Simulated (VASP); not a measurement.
# Ca32HO32 (a cell with a defect) in VASP: single point with PBEsol

Aim: the single point of Ca32HO32 (a cell with a defect) with PBEsol.

Program: VASP 6.6.1. These are calculated values, not measurements. Logs are shortened: lines on timing, memory, paths and dates and some standing lists are left out, and cuts for length are marked.

## Step 1: The cell of the first run

The cell holds a defect, 65 atoms: a = 9.535 Å, b = 9.535 Å, c = 9.535 Å, α = 90.00°, β = 90.00°, γ = 90.00°.

## Step 2: Single point, PBEsol, collinear spin

INCAR

```
PREC = Accurate ; ENCUT = 520
EDIFF = 1E-7 ; ISMEAR = -1
SIGMA = 0.05 ; LREAL = Auto
LASPH = T ; NELM = 150
ALGO = Normal ; ISIF = 2
LWAVE = F ; LCHARG = F
ISPIN = 2 ; MAGMOM = 0 0 0 0.111 0 0 0 0 0 0 0 0 0 0.111 0 0 0 0 0 0 0 0 0.111 0 0.111 0 0 0 0 0 0 0 0 0 0 0 0 0 0 0.111 0 0.111 0 0 0 0 0 0 0 0 0.111 0 0 0 0 0 0 0 0 0 0.111 0 0 0 0.111
LORBIT = 11 ; GGA = PS
ISYM = 0 ; NBANDS = 298
LUSENCCL = F
```

KPOINTS

```
Automatic mesh
0
Gamma
  1 1 1
  0.25 0.25 0.25
```

POSCAR

```
Ca32HO32
1.0
    9.5352000000      0.0000000000      0.0000000000
    0.0000000000      9.5352000000      0.0000000000
    0.0000000000      0.0000000000      9.5352000000
O Ca H
32 32 1
Direct
    0.2502860000      0.9995070000      0.9997600000
    0.2501220000      0.9999990000      0.5003490000
    0.2501430000      0.5001040000      0.0002420000
    0.2457680000      0.5044080000      0.5046960000
    0.7503290000      0.9999700000      0.0002290000
    0.7507310000      0.9995120000      0.5002650000
    0.7507240000      0.5000220000      0.9998100000
    0.7502160000      0.5000860000      0.5003710000
    0.9998370000      0.2500230000      0.9998000000
    0.0002670000      0.2498860000      0.5003810000
    0.0002500000      0.7500820000      0.0002180000
    0.9998000000      0.7504650000      0.5002840000
    0.5004070000      0.2498530000      0.0002830000
    0.5047040000      0.2454870000      0.5046840000
    0.5003140000      0.7504510000      0.9997880000
    0.5003790000      0.7499340000      0.5003700000
    0.9998020000      0.9995540000      0.2502280000
    0.0002380000      0.9999580000      0.7502840000
    0.0002730000      0.5001560000      0.2501130000
    0.9997750000      0.5000100000      0.7507330000
    0.5003930000      0.9999910000      0.2501250000
    0.5003000000      0.9994910000      0.7506960000
    0.5046900000      0.5044440000      0.2457860000
    0.5003750000      0.5000560000      0.7502110000
    0.2457810000      0.2455040000      0.2457660000
    0.2501370000      0.2498140000      0.7502100000
    0.2501220000      0.7499330000      0.2501110000
    0.2502740000      0.7504100000      0.7507050000
    0.7502260000      0.2498840000      0.2501240000
    0.7507350000      0.2499520000      0.7507270000
    0.7507290000      0.7504520000      0.2502570000
    0.7502920000      0.7500020000      0.7502810000
    0.0002330000      0.9999270000      0.0001840000
    0.9999360000      0.9996790000      0.5002790000
    0.9999390000      0.5000060000      0.9999460000
    0.9995330000      0.5003100000      0.5005610000
    0.5002660000      0.9996640000      0.9999260000
    0.5006080000      0.9992810000      0.5005790000
    0.5005770000      0.5003180000      0.9995500000
    0.5022530000      0.5019690000      0.5022030000
    0.2499280000      0.2496420000      0.9995330000
    0.2482400000      0.2480120000      0.5022060000
    0.2502290000      0.7502830000      0.9999370000
    0.2499310000      0.7506650000      0.5005470000
    0.7505490000      0.2499440000      0.9999090000
    0.7509430000      0.2496380000      0.5005610000
    0.7503090000      0.7500160000      0.0001850000
    0.7505710000      0.7502950000      0.5002780000
    0.2499250000      0.9992780000      0.2499320000
    0.2502390000      0.9996710000      0.7505180000
    0.2482590000      0.5019670000      0.2482460000
    0.2499040000      0.5003150000      0.7509300000
    0.7505620000      0.9996700000      0.2501770000
    0.7502770000      0.9999420000      0.7502840000
    0.7509520000      0.5003130000      0.2498820000
    0.7505600000      0.5000160000      0.7505550000
    0.9995420000      0.2496350000      0.2498790000
    0.9999370000      0.2499550000      0.7505490000
    0.9999410000      0.7503000000      0.2502160000
    0.0002140000      0.7500180000      0.7502630000
    0.5022370000      0.2479920000      0.2482610000
    0.5005620000      0.2496740000      0.7509190000
    0.5006110000      0.7506860000      0.2499000000
    0.5002820000      0.7502850000      0.7505560000
    0.3752240000      0.3749840000      0.3752280000
```

Potentials or basis: VASP PAW PBE potentials, release 64 (O, Ca_sv, H).

On the command line:

```
$ cat potpaw_PBE.64/O/POTCAR potpaw_PBE.64/Ca_sv/POTCAR potpaw_PBE.64/H/POTCAR > POTCAR
$ mpirun -np 1 vasp_std > vasp.out
```

OUTCAR:

```text
PREC = Accurate
   ENCUT = 520
   EDIFF = 1E-7
   ISMEAR = -1
   LREAL = Auto
   LASPH = T
   NELM = 150
   ISIF = 2
   ISPIN = 2
   LORBIT = 11
   GGA = PS
   ISYM = 0

 ion  position               nearest neighbor table
   1  0.250  1.000  1.000-  43 2.38  50 2.38  37 2.38  33 2.38  41 2.39  49 2.39
   2  0.250  1.000  0.500-  42 2.36  44 2.38  50 2.39  34 2.39  49 2.39  38 2.39
   3  0.250  0.500  0.000-  51 2.36  52 2.38  43 2.39  35 2.39  39 2.39  41 2.39
   4  0.246  0.504  0.505-  52 2.35  36 2.35  44 2.35  42 2.45  51 2.45  40 2.45
   5  0.750  1.000  0.000-  33 2.38  54 2.38  53 2.38  47 2.38  45 2.38  37 2.38
   6  0.751  1.000  0.500-  34 2.38  48 2.38  54 2.38  53 2.38  38 2.38  46 2.39
[... 56 lines left out ...]
  63  0.501  0.751  0.250-  23 2.35  21 2.38  15 2.38  31 2.38  16 2.39  27 2.39
  64  0.500  0.750  0.751-  22 2.38  15 2.38  28 2.38  32 2.38  16 2.39  24 2.39
  65  0.375  0.375  0.375-

IMPORTANT INFORMATION: All symmetrisations will be switched off!
NOSYMM: (Re-)initialisation of all symmetry stuff for point group C_1.

----------------------------------------------------------------------------------------

                                     Primitive cell

  volume of cell :     866.9408

  direct lattice vectors                    reciprocal lattice vectors
     9.535200000  0.000000000  0.000000000     0.104874570  0.000000000  0.000000000
     0.000000000  9.535200000  0.000000000     0.000000000  0.104874570  0.000000000
     0.000000000  0.000000000  9.535200000     0.000000000  0.000000000  0.104874570

  length of vectors
     9.535200000  9.535200000  9.535200000     0.104874570  0.104874570  0.104874570

  position of ions in fractional coordinates (direct lattice)
     0.250286000  0.999507000  0.999760000
     0.250122000  0.999999000  0.500349000
     0.250143000  0.500104000  0.000242000
     0.245768000  0.504408000  0.504696000
     0.750329000  0.999970000  0.000229000
     0.750731000  0.999512000  0.500265000
[... 57 lines left out ...]
     0.500282000  0.750285000  0.750556000
     0.375224000  0.374984000  0.375228000

  ion indices of the primitive-cell ions
   primitive index   ion index
                 1           1
                 2           2
                 3           3
                 4           4
                 5           5
                 6           6
[... 57 lines left out ...]
                64          64
                65          65

----------------------------------------------------------------------------------------

 KPOINTS: Automatic mesh

Automatic generation of k-mesh.
 Grid dimensions read from file:
 generate k-points for:    1    1    1

 Generating k-lattice:

  Cartesian coordinates                     Fractional coordinates (reciprocal lattice)
     0.104874570  0.000000000  0.000000000     1.000000000  0.000000000  0.000000000
     0.000000000  0.104874570  0.000000000     0.000000000  1.000000000  0.000000000
     0.000000000  0.000000000  0.104874570     0.000000000  0.000000000  1.000000000

  Length of vectors
     0.104874570  0.104874570  0.104874570

  Shift w.r.t. Gamma in fractional coordinates (k-lattice)
     0.250000000  0.250000000  0.250000000

 Subroutine IBZKPT returns following result:
 ===========================================

 Found      4 irreducible k-points:

 Following reciprocal coordinates:
            Coordinates               Weight
  0.250000  0.250000  0.250000      2.000000
 -0.250000  0.250000  0.250000      2.000000
 -0.250000 -0.250000  0.250000      2.000000
  0.250000 -0.250000  0.250000      2.000000
   k-points           NKPTS =      4   k-points in BZ     NKDIM =      4   number of bands    NBANDS=    298
   number of dos      NEDOS =    301   number of ions     NIONS =     65
   total plane-waves  NPLWV = 373248
   dimension x,y,z NGX =    72 NGY =   72 NGZ =   72
   dimension x,y,z NGXF=   144 NGYF=  144 NGZF=  144
   ions per type =              32  32   1
   NGX,Y,Z   is equivalent  to a cutoff of  12.55, 12.55, 12.55 a.u.
   NGXF,Y,Z  is equivalent  to a cutoff of  25.11, 25.11, 25.11 a.u.
 SYSTEM =  unknown system
   PREC   = accura    normal or accurate (medium, high low for compatibility)
   ISTART =      0    job   : 0-new  1-cont  2-samecut
   ICHARG =      2    charge: 1-file 2-atom 10-const
   ISPIN  =      2    spin polarized calculation?
   LNONCOLLINEAR =      F non collinear calculations
   LSORBIT =      F    spin-orbit coupling
   LASPH  =      T    aspherical Exc in radial PAW
   ENCUT  =  520.0 eV  38.22 Ry    6.18 a.u.  17.73 17.73 17.73*2*pi/ulx,y,z
   NELM   =    150;   NELMIN=  2; NELMDL= -5     # of ELM steps
   EDIFF  = 0.1E-06   stopping-criterion for ELM
   LREAL  =      T    real-space projection
   EDIFFG = 0.1E-05   stopping-criterion for IOM
   NSW    =      0    number of steps for IOM
   IBRION =     -1    ionic relax: 0-MD 1-quasi-New 2-CG
   NFREE  =      0    steps in history (QN), initial steepest desc. (CG)
   ISIF   =      2    stress and relaxation
   ISYM   =      0    0-nonsym 1-usesym 2-fastsym
   POTIM  = 0.5000    time-step for ionic-motion
   TEBEG  =    0.0;   TEEND  =   0.0 temperature during run
   PSTRESS=    0.0 pullay stress
   NELECT =     513.0000    total number of electrons
   NUPDOWN=      -1.0000    fix difference up-down
   EMIN   =  10.00;   EMAX   =-10.00  energy-range for DOS
   EFERMI =   0.00;   METHOD = LEGACY
   ISMEAR =    -1;   SIGMA  =   0.05  broadening in eV -4-tet -1-fermi 0-gaus
   EFERMI_NEDOS =   21; number of points for ismear=-14 and -15
   IALGO  =     38    algorithm
   IMIX   =      4    mixing-type and parameters
     AMIX     =   0.40;   BMIX     =  1.00
     AMIX_MAG =   1.60;   BMIX_MAG =  1.00
  volume/ion in A,a.u.               =      13.34        90.01
  Fermi-wavevector in a.u.,A,eV,Ry     =   1.374414  2.597265 25.701583  1.889013
  Thomas-Fermi vector in A             =   2.499842
   LORBIT       =     11    0 simple, 1 ext, 2 COOP (PROOUT), +10 PAW based schemes
   GGA     = PS    functional components
   LHFCALC =     F    Hartree Fock is set to
   AEXX    =    0.0000 exact exchange contribution
   IVDW    =     0    specifies the selected vdW correction
   LEPSILON=     F    determine dielectric tensor
   LRPA    =     F    only Hartree local field effects (RPA)
 spin polarized calculation
  energy-cutoff  :      520.00
  volume of cell :      866.94
 maximum number of plane-waves:     23336
 NGX is ok and might be reduce to    70

 number of electron     512.9999742 magnetization       0.9998822

 Free energy of the ion-electron system (eV)
  ---------------------------------------------------
  ext. energy  EPLUGINS =         0.00000000
  ---------------------------------------------------
  free energy    TOTEN  =      -429.86420196 eV

  energy without entropy =     -429.86413841  energy(sigma->0) =     -429.86417019

 E-fermi :   3.9574     XC(G=0): -10.8773

 val. band max:        3.4706497844   @ k =  -0.2500   0.2500   0.2500
 cond. band min:       4.4440921775   @ k =   0.2500  -0.2500   0.2500
 fundamental gap:      0.9734423931
 Fermi energy:         3.9573713340

 spin component 1

 k-point     1 :       0.2500    0.2500    0.2500
  band No.  band energies     occupation
      1     -34.9145      1.00000
      2     -34.8783      1.00000
      3     -34.8741      1.00000
      4     -34.8741      1.00000
      5     -34.8506      1.00000
      6     -34.8447      1.00000
[... 1073 lines left out ...]
    267       7.8359      0.00000
    268       7.8366      0.00000
 Fermi energy:         3.9573713340

 spin component 2

 k-point     1 :       0.2500    0.2500    0.2500
  band No.  band energies     occupation
      1     -34.9129      1.00000
      2     -34.8750      1.00000
      3     -34.8729      1.00000
      4     -34.8729      1.00000
      5     -34.8477      1.00000
      6     -34.8429      1.00000
[... 1073 lines left out ...]
    267       7.8407      0.00000
    268       7.8408      0.00000
 [bands above 268 left out]

------------------------ aborting loop because EDIFF is reached ----------------------------------------

  FORCE on cell =-STRESS in cart. coord.  units (eV):
  Direction    XX          YY          ZZ          XY          YZ          ZX
  --------------------------------------------------------------------------------------
  -------------------------------------------------------------------------------------
  Total        6.3257992      6.3330990      6.3259160     -0.0004133     -0.0007413     -0.0082940
  in kB       11.6905936     11.7040843     11.6908095     -0.0007639     -0.0013699     -0.0153280
  external PRESSURE =      11.6951624 kB  Pullay stress =       0.0000000 kB

 VOLUME and BASIS-vectors are now :
 -----------------------------------------------------------------------------
  energy-cutoff  :      520.00
  volume of cell :      866.94
      direct lattice vectors                 reciprocal lattice vectors
     9.535200000  0.000000000  0.000000000     0.104874570  0.000000000  0.000000000
     0.000000000  9.535200000  0.000000000     0.000000000  0.104874570  0.000000000
     0.000000000  0.000000000  9.535200000     0.000000000  0.000000000  0.104874570

 POSITION                                       TOTAL-FORCE (eV/Angst)
 -----------------------------------------------------------------------------------
      2.38653      9.53050      9.53291        -0.001800      0.002022      0.001845
      2.38496      9.53519      4.77093         0.000836     -0.000756      0.000159
      2.38516      4.76859      0.00231         0.000336      0.000300      0.001465
      2.34345      4.80963      4.81238         0.009796     -0.007436     -0.004956
      7.15454      9.53491      0.00218        -0.001692     -0.000547     -0.001067
      7.15837      9.53055      4.77013        -0.002803      0.001474     -0.001892
[... 57 lines left out ...]
      4.77029      7.15412      7.15670         0.000057     -0.001537     -0.001064
      3.57784      3.57555      3.57787         0.000652      0.000062      0.000149
 -----------------------------------------------------------------------------------
    total drift:                                0.003675     -0.003168      0.003300

  FREE ENERGIE OF THE ION-ELECTRON SYSTEM (eV)
  ---------------------------------------------------
  free  energy   TOTEN  =      -429.8642019619 eV

  energy  without entropy=     -429.8641384129  energy(sigma->0) =     -429.86417019

 total charge

# of ion       s       p       d       tot
------------------------------------------
    1        1.546   3.441   0.000   4.987
    2        1.546   3.442   0.000   4.988
    3        1.546   3.442   0.000   4.988
    4        1.551   3.419   0.000   4.970
    5        1.546   3.440   0.000   4.986
    6        1.546   3.441   0.000   4.987
[... 57 lines left out ...]
   64        2.043   5.883   0.318   8.244
   65        0.495   0.009   0.000   0.503
--------------------------------------------------
tot        115.376 298.289  10.220 423.886

 magnetization (x)

# of ion       s       p       d       tot
------------------------------------------
    1        0.000   0.001   0.000   0.001
    2        0.000   0.001   0.000   0.001
    3        0.000   0.001   0.000   0.001
    4        0.004   0.087   0.000   0.091
    5       -0.000  -0.000   0.000  -0.000
    6        0.000   0.001   0.000   0.001
[... 57 lines left out ...]
   64        0.000   0.000   0.000   0.000
   65        0.236   0.001   0.000   0.236
--------------------------------------------------
tot          0.253   0.375   0.068   0.695
```

Wall time 4.5 min (1 × NVIDIA H100 80GB with 1 thread of AMD EPYC 7R13 (Zen 3), shared host); peak memory 2.6 GiB.

What came out:

- Free energy: -429.8642 eV
- Pressure: 1.2 GPa
- Largest force: 0.016 eV/Å
- Band gap on the k mesh: 0.97 eV
- Net moment: 1.00 μB per cell
- Site moments: O +0.00, +0.09, -0.00 (each value once); Ca -0.00, +0.00, +0.01 (each value once); H +0.24 μB
- Valence electrons inside the program's atomic spheres: O 4.99, 4.97 (each value once); Ca 8.24, 8.25 (each value once); H 0.50

Forces in eV/Å, atoms in the order of the input:
```
O   -0.002  0.002  0.002
O    0.001 -0.001  0.000
O    0.000  0.000  0.001
O    0.010 -0.007 -0.005
O   -0.002 -0.001 -0.001
O   -0.003  0.001 -0.002
O   -0.002 -0.001 -0.002
O    0.001  0.001  0.000
O   -0.002 -0.002 -0.001
O   -0.001 -0.001 -0.002
O   -0.001 -0.003  0.000
O    0.000 -0.003 -0.002
O   -0.002  0.000 -0.002
O   -0.006  0.009 -0.006
O   -0.002 -0.002  0.000
O    0.000  0.001 -0.001
O    0.000  0.000  0.000
O    0.000  0.000  0.000
O    0.000 -0.002  0.001
O    0.001 -0.001 -0.004
O   -0.001  0.000 -0.001
O   -0.003  0.002 -0.002
O   -0.004 -0.008  0.009
O    0.000  0.002  0.001
O    0.010  0.008  0.009
O    0.001  0.002  0.000
O    0.000  0.002  0.000
O   -0.003  0.000 -0.002
O    0.001 -0.001  0.000
O   -0.003  0.002 -0.003
O   -0.002 -0.001 -0.003
O    0.001  0.000 -0.001
Ca   0.002  0.003  0.002
Ca   0.001  0.001  0.000
Ca   0.002  0.001  0.000
Ca  -0.003  0.000  0.001
Ca   0.002  0.001  0.001
Ca  -0.001 -0.004 -0.001
Ca   0.001 -0.001 -0.004
Ca  -0.004 -0.003 -0.002
Ca   0.000  0.000 -0.003
Ca   0.003  0.001 -0.002
Ca   0.000  0.000  0.000
Ca   0.000  0.003  0.002
Ca   0.001  0.001  0.002
Ca   0.004  0.001  0.001
Ca   0.000  0.001  0.002
Ca  -0.001 -0.001  0.000
Ca   0.000 -0.003 -0.002
Ca   0.000  0.000  0.001
Ca   0.002 -0.002  0.002
Ca   0.001 -0.001  0.003
Ca   0.000  0.001  0.002
Ca   0.001  0.001  0.000
Ca   0.003  0.000  0.002
Ca  -0.001 -0.001 -0.001
Ca  -0.003  0.001  0.002
Ca   0.001  0.000  0.000
Ca   0.001  0.000  0.000
Ca   0.002  0.000  0.001
Ca  -0.003  0.002  0.002
Ca   0.002 -0.002  0.004
Ca  -0.001  0.003  0.001
Ca   0.000 -0.002 -0.001
H    0.001  0.000  0.000
```

Levels at points of the mesh, in eV from the valence-band top:
Spin up:
| k point | band 254 | band 255 | band 256 | band 257 | band 258 | band 259 | band 260 | band 261 |
| --- | --- | --- | --- | --- | --- | --- | --- | --- |
| (0.25, 0.25, 0.25) | -1.53 | -1.37 | -1.37 | 0.00 | 2.93 | 2.93 | 3.07 | 3.45 |
Spin down:
| k point | band 253 | band 254 | band 255 | band 256 | band 257 | band 258 | band 259 | band 260 |
| --- | --- | --- | --- | --- | --- | --- | --- | --- |
| (0.25, 0.25, 0.25) | -1.52 | -1.52 | -1.35 | -1.35 | 0.97 | 2.93 | 2.93 | 3.10 |

Caveat: the PAW data sets were made with another functional, which shifts forces and pressure a little.
